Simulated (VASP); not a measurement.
Here is a VASP 6.6.1 calculation.

File POSCAR:

```
MnO2
1.0
    4.4000000000      0.0000000000      0.0000000000
    0.0000000000      4.4000000000      0.0000000000
    0.0000000000      0.0000000000      2.8700000000
Mn O
2 4
Direct
    0.0000000000      0.0000000000      0.0000000000
    0.5000000000      0.5000000000      0.5000000000
    0.3030000000      0.3030000000      0.0000000000
    0.1970000000      0.8030000000      0.5000000000
    0.6970000000      0.6970000000      0.0000000000
    0.8030000000      0.1970000000      0.5000000000
```

Contents of INCAR.step1:

```
SYSTEM = MnO2
ALGO = Normal
EDIFF = 1E-5
ENCUT = 660
GGA = PE
GGA_COMPAT = .False.
ISMEAR = -1
ISPIN = 2
LASPH = .True.
LCHARG = .False.
LMAXMIX = 4
LREAL = .False.
LWAVE = .True.
MAGMOM = 4.5 0 0 0 0 0
NBANDS = 38
NELM = 200
PREC = Accurate
SIGMA = 0.03
```

Contents of INCAR.step2:

```
SYSTEM = MnO2
ALGO = Normal
EDIFF = 1E-6
ENCUT = 660
GGA_COMPAT = .False.
ISIF = 2
ISMEAR = -1
ISPIN = 2
ISTART = 1
LASPH = .True.
LCHARG = .False.
LMAXMIX = 4
LMIXTAU = .True.
LORBIT = 11
LREAL = .False.
LWAVE = .False.
MAGMOM = 4.5 0 0 0 0 0
METAGGA = R2SCAN
NBANDS = 38
NELM = 200
PREC = Accurate
SIGMA = 0.03
```

Contents of KPOINTS:

```
k-points
0
Gamma
  4 4 6
  0 0 0
```

Potentials or basis: VASP PAW PBE potentials, release 64 (Mn_pv, O).

Command:

```console
$ cat potpaw_PBE.64/Mn_pv/POTCAR potpaw_PBE.64/O/POTCAR > POTCAR
$ cp INCAR.step1 INCAR
$ mpirun -np 1 vasp_std > vasp.out
$ cp INCAR.step2 INCAR
$ mpirun -np 1 vasp_std > vasp.out
```

Problem. What does it give for the net moment?

Solution. -3.14 μB per cell.

Problem. What does it give for the largest force?

Solution. 0.832 eV/Å.

Problem. What does it give for the site moments?

Solution. Mn -2.75, -0.31; O -0.01, +0.01 (each value once) μB.

Problem. Predict the pressure.

Solution. -5.4 GPa.

Stress tensor (GPa, compression positive):
```
-4.97  0.07  0.00
 0.07 -4.97  0.00
 0.00  0.00 -6.34
```

Caveat: the k points lie up to 0.36 Å⁻¹ apart; the PAW data sets were made with another functional, which shifts forces and pressure a little.

Run time: the r2SCAN single point behind this (6 atoms in its input) needed 17 min (wall time) on one MPI rank of AMD EPYC 9755. The host was shared with other jobs.
